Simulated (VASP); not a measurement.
Set up this calculation in VASP 6.6.1, as the native input.

* Task: single point
* Functional: PBE
* Potentials or basis: VASP PAW PBE potentials, release 64 (Al, B, P)
* Cutoff: 520 eV
* k mesh: 8 × 8 × 8
* Occupations: gaussian, width 0.1 eV
* Spin: no spin polarisation
* Dipole correction: no
* Further INCAR settings: ALGO = Normal; EDIFF = 1e-07; NBANDS = 31

The structure of Al2B3P5 lies in POSCAR:

```
Al2B3P5
1.0
   -1.7175013618      1.7175013618     12.7866155037
    1.7175013618     -1.7175013618     12.7866155037
    1.7175013618      1.7175013618    -12.7866155037
Al B P
2 3 5
Direct
    0.3964924428      0.3964924428      0.0000000000
    0.6035075572      0.6035075572      0.0000000000
    0.0000000000      0.0000000000      0.0000000000
    0.7931502076      0.7931502076      0.0000000000
    0.2068497924      0.2068497924      0.0000000000
    0.3358236879      0.8358236879      0.5000000000
    0.7500000000      0.2500000000      0.5000000000
    0.1641763121      0.6641763121      0.5000000000
    0.5428071926      0.0428071926      0.5000000000
    0.9571928074      0.4571928074      0.5000000000
```

These files were run (other wordings do the same):

INCAR

```
PREC     = Accurate       # precision mode
ENCUT    = 520            # plane-wave cutoff, eV
EDIFF    = 1E-7           # SCF threshold, eV
ISMEAR   = 0              # smearing method
SIGMA    = 0.1            # smearing width, eV
LREAL    = False          # projectors in reciprocal space
LASPH    = True           # aspherical terms in the spheres
NELM     = 60             # most SCF steps
ALGO     = Normal         # electronic algorithm
ISIF     = 2              # what is computed and relaxed
LWAVE    = False          # write WAVECAR
LCHARG   = False          # write CHGCAR
GGA      = PE             # functional
NBANDS   = 31             # bands
```

KPOINTS

```
Automatic mesh
0
Gamma
  8 8 8
```

Potentials or basis: VASP PAW PBE potentials, release 64 (Al, B, P).

The run is started by

```bash
$ cat potpaw_PBE.64/Al/POTCAR potpaw_PBE.64/B/POTCAR potpaw_PBE.64/P/POTCAR > POTCAR
$ mpirun -np 1 vasp_std > vasp.out
```

It gave:

```yaml
Pressure: -0.1 GPa
Largest_force: 0.004 eV/Å
Band_gap_on_the_k_mesh: 0.62 eV (least direct gap 0.63 eV)
```

Caveat: semilocal functionals underestimate gaps, and a narrow one can read as zero.

It took 71 min on 1 thread of Intel(R) Xeon(R) Platinum 8259CL CPU @ 2.50GHz (Skylake/Cascade Lake) (shared host), peak memory 1.7 GiB.
